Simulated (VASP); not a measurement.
Set up this calculation in VASP 6.6.1, as the native input.

* Task: single point
* Functional: PBE
* Potentials or basis: VASP PAW PBE potentials, release 64 (V_sv, O)
* Cutoff: 600 eV
* k mesh: 6 × 6 × 9
* Occupations: fermi-dirac, width 0.05 eV
* Spin: collinear spin, ferromagnetic start
* Starting moments: [2.0, 2.0, 0.0, 0.0, 0.0, 0.0] μB
* Hubbard terms: V d U = 1.0 eV
* Dipole correction: no
* Further INCAR settings: ALGO = Normal; EDIFF = 1e-06; NBANDS = 38

The structure of VO2 lies in POSCAR:

```
VO2
1.0
    4.5072020454      0.0000000000      0.0000000000
    0.0000000000      4.5072020454      0.0000000000
    0.0000000000      0.0000000000      3.0444500000
V O
2 4
Direct
    0.5000000000      0.5000000000      0.5000000000
    0.0000000000      0.0000000000      0.0000000000
    0.2003580000      0.7996420000      0.5000000000
    0.7996420000      0.2003580000      0.5000000000
    0.7003580000      0.7003580000      0.0000000000
    0.2996420000      0.2996420000      0.0000000000
```

One way to write it, as run:

INCAR

```
PREC = Accurate ; ENCUT = 600
EDIFF = 1E-6 ; ISMEAR = -1
SIGMA = 0.05 ; LREAL = F
LASPH = T ; NELM = 200
ALGO = Normal ; ISIF = 2
LWAVE = F ; LCHARG = F
ISPIN = 2 ; MAGMOM = 2 2 0 0 0 0
LORBIT = 11 ; LMAXMIX = 4
LDAU = T ; LDAUTYPE = 2
LDAUL = 2 -1 ; LDAUU = 1 0
LDAUJ = 0 0 ; LDAUPRINT = 1
GGA = PE ; NBANDS = 38
GGA_COMPAT = F
```

KPOINTS

```
regular mesh
0
Gamma
  6 6 9
```

Potentials or basis: VASP PAW PBE potentials, release 64 (V_sv, O).

Run with:

```console
$ cat potpaw_PBE.64/V_sv/POTCAR potpaw_PBE.64/O/POTCAR > POTCAR
$ mpirun -np 1 vasp_std > vasp.out
```

Results of the run:

The pressure is -4.6 GPa. The largest force is 0.045 eV/Å and the band gap on the k mesh is zero (filled and empty bands overlap). The net moment is 2.00 μB per cell. The site moments are V +1.07; O -0.06 μB and the valence electrons inside the program's atomic spheres are V 11.37; O 5.03.

Caveat: the cell stands under tension.

It took 8.4 min on 1 thread of Oxide Virtual Turin-like Processor, with other jobs on the host, peak memory 0.3 GiB.
